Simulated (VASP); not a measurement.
# GaN (P6_3mc) in VASP: further runs

The runs below take GaN through relaxation of shape and atoms at fixed volume, with PBE.

All numbers are computed with VASP 6.6.1; they aren't measurements. Logs are shortened: lines on timing, memory, paths and dates and some standing lists are left out, and cuts for length are marked.

## Step 1: The cell of the first run

Symmetry: P6_3mc, No. 186, hexagonal system. The conventional cell has a = 3.119 Å, b = 3.119 Å, c = 5.081 Å, α = 90.00°, β = 90.00°, γ = 120.00°. Within 2.5 Å of Ga (site symmetry 3m) lie 4 N at 1.91 Å. N (site symmetry 3m) has 4 Ga at 1.91 Å within 2.5 Å.

## Step 2: Relaxation of shape and atoms at fixed volume, PBE (10.70 Å³/atom)

The input, INCAR:

```
PREC = Accurate
ENCUT = 600
EDIFF = 1E-7
ISMEAR = 0
SIGMA = 0.02
LREAL = False
LASPH = True
NELM = 120
ALGO = Normal
ISIF = 4
LWAVE = False
LCHARG = False
GGA = PE
IBRION = 2
NSW = 50
EDIFFG = -0.01
GGA_COMPAT = False
NELMIN = 4
```

The input, KPOINTS:

```
Automatic mesh
0
Gamma
  15 15 8
```

The input, POSCAR:

```
GaN
1.0
    3.1187207682      0.0000000000      0.0000000000
   -1.5593603841      2.7008914126      0.0000000000
    0.0000000000      0.0000000000      5.0811458936
Ga N
2 2
Direct
    0.3333333333      0.6666666667     -0.0008303227
    0.6666666667      0.3333333333      0.4991696773
    0.3333333333      0.6666666667      0.3758303227
    0.6666666667      0.3333333333      0.8758303227
```

Potentials or basis: VASP PAW PBE potentials, release 64 (Ga_d, N).

Run with:

```console
> cat potpaw_PBE.64/Ga_d/POTCAR potpaw_PBE.64/N/POTCAR > POTCAR
> mpirun -np 1 vasp_std > vasp.out
```

OUTCAR:

```text
PREC = Accurate
   ENCUT = 600
   EDIFF = 1E-7
   ISMEAR = 0
   LREAL = False
   LASPH = True
   NELM = 120
   ISIF = 4
   GGA = PE
   IBRION = 2
   NSW = 50
   EDIFFG = -0.01
   NELMIN = 4

 ion  position               nearest neighbor table
   1  0.333  0.667  0.999-   4 1.91   4 1.91   4 1.91   3 1.91
   2  0.667  0.333  0.499-   3 1.91   3 1.91   3 1.91   4 1.91
   3  0.333  0.667  0.376-   2 1.91   2 1.91   2 1.91   1 1.91
   4  0.667  0.333  0.876-   1 1.91   1 1.91   1 1.91   2 1.91

  LATTYP: Found a hexagonal cell.
 ALAT       =     3.1187207682
 C/A-ratio  =     1.6292404070

  Lattice vectors:

 A1 = (   3.1187207682,   0.0000000000,   0.0000000000)
 A2 = (  -1.5593603841,   2.7008914126,   0.0000000000)
 A3 = (   0.0000000000,   0.0000000000,   5.0811458936)

Analysis of symmetry for initial positions (statically):
=====================================================================
 Subroutine PRICEL returns:
 Original cell was already a primitive cell.

 Routine SETGRP: Setting up the symmetry group for a
 hexagonal supercell.

 Subroutine GETGRP returns: Found 12 space group operations
 (whereof  6 operations were pure point group operations)
 out of a pool of 24 trial point group operations.

The static configuration has the point symmetry C_3v.
 The point group associated with its full space group is C_6v.

Analysis of symmetry for dynamics (positions and initial velocities):
=====================================================================
 Subroutine PRICEL returns:
 Original cell was already a primitive cell.

 Routine SETGRP: Setting up the symmetry group for a
 hexagonal supercell.

 Subroutine GETGRP returns: Found 12 space group operations
 (whereof  6 operations were pure point group operations)
 out of a pool of 24 trial point group operations.

The dynamic configuration has the point symmetry C_3v.
 The point group associated with its full space group is C_6v.

 Subroutine INISYM returns: Found 12 space group operations
 (whereof  6 operations are pure point group operations),
 and found     1 'primitive' translations

----------------------------------------------------------------------------------------

                                     Primitive cell

  volume of cell :      42.8001

  direct lattice vectors                    reciprocal lattice vectors
     3.118720768  0.000000000  0.000000000     0.320644288  0.185124066  0.000000000
    -1.559360384  2.700891413  0.000000000     0.000000000  0.370248132  0.000000000
     0.000000000  0.000000000  5.081145894     0.000000000  0.000000000  0.196806000

  length of vectors
     3.118720768  3.118720768  5.081145894     0.370248132  0.370248132  0.196806000

  position of ions in fractional coordinates (direct lattice)
     0.333333333  0.666666667  0.999169677
     0.666666667  0.333333333  0.499169677
     0.333333333  0.666666667  0.375830323
     0.666666667  0.333333333  0.875830323

  ion indices of the primitive-cell ions
   primitive index   ion index
                 1           1
                 2           2
                 3           3
                 4           4

----------------------------------------------------------------------------------------

 KPOINTS: Automatic mesh

Automatic generation of k-mesh.
 Grid dimensions read from file:
 generate k-points for:   15   15    8

 Generating k-lattice:

  Cartesian coordinates                     Fractional coordinates (reciprocal lattice)
     0.021376286  0.012341604  0.000000000     0.066666667  0.000000000  0.000000000
     0.000000000  0.024683209  0.000000000     0.000000000  0.066666667  0.000000000
     0.000000000  0.000000000  0.024600750     0.000000000  0.000000000  0.125000000

  Length of vectors
     0.024683209  0.024683209  0.024600750

  Shift w.r.t. Gamma in fractional coordinates (k-lattice)
     0.000000000  0.000000000  0.000000000

 Subroutine IBZKPT returns following result:
 ===========================================

 Found    135 irreducible k-points:

 Following reciprocal coordinates:
            Coordinates               Weight
  0.000000  0.000000  0.000000      1.000000
  0.066667  0.000000  0.000000      6.000000
  0.133333  0.000000  0.000000      6.000000
  0.200000  0.000000  0.000000      6.000000
  0.266667  0.000000  0.000000      6.000000
  0.333333  0.000000  0.000000      6.000000
[... 16 lines left out ...]
  0.333333  0.200000  0.000000     12.000000
  0.400000  0.200000  0.000000      6.000000
 [... further k-points ...]
   k-points           NKPTS =    135   k-points in BZ     NKDIM =    135   number of bands    NBANDS=     22
   number of dos      NEDOS =    301   number of ions     NIONS =      4
   total plane-waves  NPLWV =  32928
   dimension x,y,z NGX =    28 NGY =   28 NGZ =   42
   dimension x,y,z NGXF=    56 NGYF=   56 NGZF=   84
   ions per type =               2   2
   NGX,Y,Z   is equivalent  to a cutoff of  14.93, 14.93, 13.74 a.u.
   NGXF,Y,Z  is equivalent  to a cutoff of  29.85, 29.85, 27.48 a.u.
 SYSTEM =  unknown system
   PREC   = accura    normal or accurate (medium, high low for compatibility)
   ISTART =      0    job   : 0-new  1-cont  2-samecut
   ICHARG =      2    charge: 1-file 2-atom 10-const
   ISPIN  =      1    spin polarized calculation?
   LNONCOLLINEAR =      F non collinear calculations
   LSORBIT =      F    spin-orbit coupling
   LASPH  =      T    aspherical Exc in radial PAW
   ENCUT  =  600.0 eV  44.10 Ry    6.64 a.u.   6.23  6.23 10.15*2*pi/ulx,y,z
   NELM   =    120;   NELMIN=  4; NELMDL= -5     # of ELM steps
   EDIFF  = 0.1E-06   stopping-criterion for ELM
   LREAL  =      F    real-space projection
   EDIFFG = -.1E-01   stopping-criterion for IOM
   NSW    =     50    number of steps for IOM
   IBRION =      2    ionic relax: 0-MD 1-quasi-New 2-CG
   NFREE  =      1    steps in history (QN), initial steepest desc. (CG)
   ISIF   =      4    stress and relaxation
   ISYM   =      2    0-nonsym 1-usesym 2-fastsym
   POTIM  = 0.5000    time-step for ionic-motion
   TEBEG  =    0.0;   TEEND  =   0.0 temperature during run
   PSTRESS=    0.0 pullay stress
   NELECT =      36.0000    total number of electrons
   NUPDOWN=      -1.0000    fix difference up-down
   EMIN   =  10.00;   EMAX   =-10.00  energy-range for DOS
   EFERMI =   0.00;   METHOD = LEGACY
   ISMEAR =     0;   SIGMA  =   0.02  broadening in eV -4-tet -1-fermi 0-gaus
   EFERMI_NEDOS =   21; number of points for ismear=-14 and -15
   IALGO  =     38    algorithm
   IMIX   =      4    mixing-type and parameters
     AMIX     =   0.40;   BMIX     =  1.00
     AMIX_MAG =   1.60;   BMIX_MAG =  1.00
  volume/ion in A,a.u.               =      10.70        72.21
  Fermi-wavevector in a.u.,A,eV,Ry     =   1.545351  2.920291 32.492220  2.388111
  Thomas-Fermi vector in A             =   2.650742
   LORBIT       =      0    0 simple, 1 ext, 2 COOP (PROOUT), +10 PAW based schemes
   GGA     = PE    functional components
   LHFCALC =     F    Hartree Fock is set to
   AEXX    =    0.0000 exact exchange contribution
   IVDW    =     0    specifies the selected vdW correction
   LEPSILON=     F    determine dielectric tensor
   LRPA    =     F    only Hartree local field effects (RPA)
 conjugate gradient relaxation of ions
 non-spin polarized calculation
 Gauss-broadening in eV      SIGMA  =   0.02
  energy-cutoff  :      600.00
  volume of cell :       42.80
 maximum number of plane-waves:      1448
 NGX is ok and might be reduce to    28

--------------------------------------- Ionic step        1  -------------------------------------------

 number of electron      36.0000000 magnetization

 Free energy of the ion-electron system (eV)
  ---------------------------------------------------
  ext. energy  EPLUGINS =         0.00000000
  ---------------------------------------------------
  free energy    TOTEN  =       -24.08522054 eV

  energy without entropy =      -24.08522054  energy(sigma->0) =      -24.08522054

------------------------ aborting loop because EDIFF is reached ----------------------------------------

  FORCE on cell =-STRESS in cart. coord.  units (eV):
  Direction    XX          YY          ZZ          XY          YZ          ZX
  --------------------------------------------------------------------------------------
  -------------------------------------------------------------------------------------
  Total        5.2893452      5.2893452      5.2713773      0.0000000      0.0000000      0.0000000
  in kB      198.0009233    198.0009233    197.3283123      0.0000000      0.0000000      0.0000000
  external PRESSURE =     197.7767197 kB  Pullay stress =       0.0000000 kB
[... 61 lines left out ...]
  energy  without entropy=      -24.0852273615  energy(sigma->0) =      -24.08522736

--------------------------------------- Ionic step        3  -------------------------------------------

 number of electron      36.0000001 magnetization

 Free energy of the ion-electron system (eV)
  ---------------------------------------------------
  ext. energy  EPLUGINS =         0.00000000
  ---------------------------------------------------
  free energy    TOTEN  =       -24.08523580 eV

  energy without entropy =      -24.08523580  energy(sigma->0) =      -24.08523580

 E-fermi :   6.1792     XC(G=0): -12.0239

 val. band max:        6.0563310457   @ k =   0.0000   0.0000   0.0000
 cond. band min:       8.4051413155   @ k =   0.0000   0.0000   0.0000
 fundamental gap:      2.3488102698
 Fermi energy:         6.1792336647

 k-point     1 :       0.0000    0.0000    0.0000
  band No.  band energies     occupation
      1     -10.5081      2.00000
      2      -9.3724      2.00000
      3      -7.4523      2.00000
      4      -7.4344      2.00000
      5      -7.4344      2.00000
      6      -7.3592      2.00000
[... 574 lines left out ...]
      6      -7.1719      2.00000
[... 14 lines left out ...]
     21      13.4856      0.00000
     22      14.9499      0.00000

 [... further k-points ...]

------------------------ aborting loop because EDIFF is reached ----------------------------------------

  FORCE on cell =-STRESS in cart. coord.  units (eV):
  Direction    XX          YY          ZZ          XY          YZ          ZX
  --------------------------------------------------------------------------------------
  -------------------------------------------------------------------------------------
  Total        5.2699852      5.2699852      5.3065409      0.0000000      0.0000000     -0.0000000
  in kB      197.2762000    197.2762000    198.6446255      0.0000000      0.0000000     -0.0000000
  external PRESSURE =     197.7323418 kB  Pullay stress =       0.0000000 kB
[... 19 lines left out ...]
  FREE ENERGIE OF THE ION-ELECTRON SYSTEM (eV)
  ---------------------------------------------------
  free  energy   TOTEN  =       -24.0852357997 eV

  energy  without entropy=      -24.0852357997  energy(sigma->0) =      -24.08523580

 reached required accuracy - stopping structural energy minimisation
```

Run time: 7.3 min. Hardware: 1 thread of Oxide Virtual Turin-like, shared host; peak memory 0.24 GiB.

Results:

| Item | Value |
| --- | --- |
| Free energy | -24.0852 eV |
| Energy gained by relaxing | 0.0 meV/atom |
| Ionic steps | 3 |
| Pressure after relaxing | 19.8 GPa |
| Band gap on the k mesh | 2.35 eV |

Stress tensor (GPa, compression positive):
```
19.73  0.00  0.00
 0.00 19.73  0.00
 0.00  0.00 19.86
```

Final structure:
```yaml
crystal:
  lattice:
    - [3.11885, 0.00000, 0.00000]
    - [-1.55942, 2.70100, 0.00000]
    - [0.00000, 0.00000, 5.08073]
  atoms:
    - { symbol: Ga, position: [0.33333, 0.66667, 0.99926] }
    - { symbol: Ga, position: [0.66667, 0.33333, 0.49926] }
    - { symbol: N, position: [0.33333, 0.66667, 0.37574] }
    - { symbol: N, position: [0.66667, 0.33333, 0.87574] }
```

A k mesh can miss the band edges.

(Continued in part 2 of 2.)
